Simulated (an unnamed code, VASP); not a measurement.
## One calculation of BaTiO3, two programs

```
CELL_PARAMETERS angstrom
4.09149 0.00000 0.00000
0.00000 4.09149 0.00000
0.00000 0.00000 3.98901
ATOMIC_POSITIONS crystal
Ba 0.00000 0.00000 0.99261
Ti 0.50000 0.50000 0.47453
O 0.50000 0.50000 0.03157
O 0.50000 0.00000 0.51464
O 0.00000 0.50000 0.51464
```

Change from the starting cell: strain +0.030 along x and y, -0.030 along z, atoms carried along.

Alike in both runs: task single point; functional r2SCAN; k mesh 8 × 8 × 8; occupations gaussian, width 0.05 eV; no spin polarisation.

```csv
,VASP,unnamed code
version,VASP 6.6.1,unnamed code
potentials or method,"VASP PAW PBE potentials, release 64 (Ba_sv, Ti_sv, O)","scalar-relativistic, plane waves, PAW"
plane-wave cutoff (eV),520,500
valence electrons in the cell,40,40
```

The unnamed code gave:

```
gap on the k mesh at the Fermi level (eV)                     : 2.19
least direct gap on the mesh (eV)                             : 2.56
pressure (GPa)                                                : -4.0
traceless stress, the component that is largest in VASP (GPa) : 7.55
rms of the force components (eV/Å)                            : 0.254
```

Estimate VASP's values.

gap on the k mesh at the Fermi level (eV): 2.16; least direct gap on the mesh (eV): 2.56; pressure (GPa): -2.2; traceless stress, the component that is largest in VASP (GPa): 7.96; rms of the force components (eV/Å): 0.336.

VASP's potentials were made for PBE, not for r2SCAN. Atom by atom the forces differ by 0.083 eV/Å (rms over components). The functional is the same, so the differences come from potentials, cutoffs and numerics.

Spin-orbit coupling is off throughout.

Run times:

- unnamed code: 15 s of wall time on 2 threads of an Intel Xeon Platinum 8259CL (Skylake/Cascade Lake), started by `dft run input.yaml --threads 2 --pin off --max-ram 5120MiB --backend cpu --events-out ev --progress --plain --runs-dir out`.

Each run was timed once on a host shared with other jobs, which can slow it. A run may also have computed things that aren't shown. The unnamed code was a development build. These times show the scale of the cost.
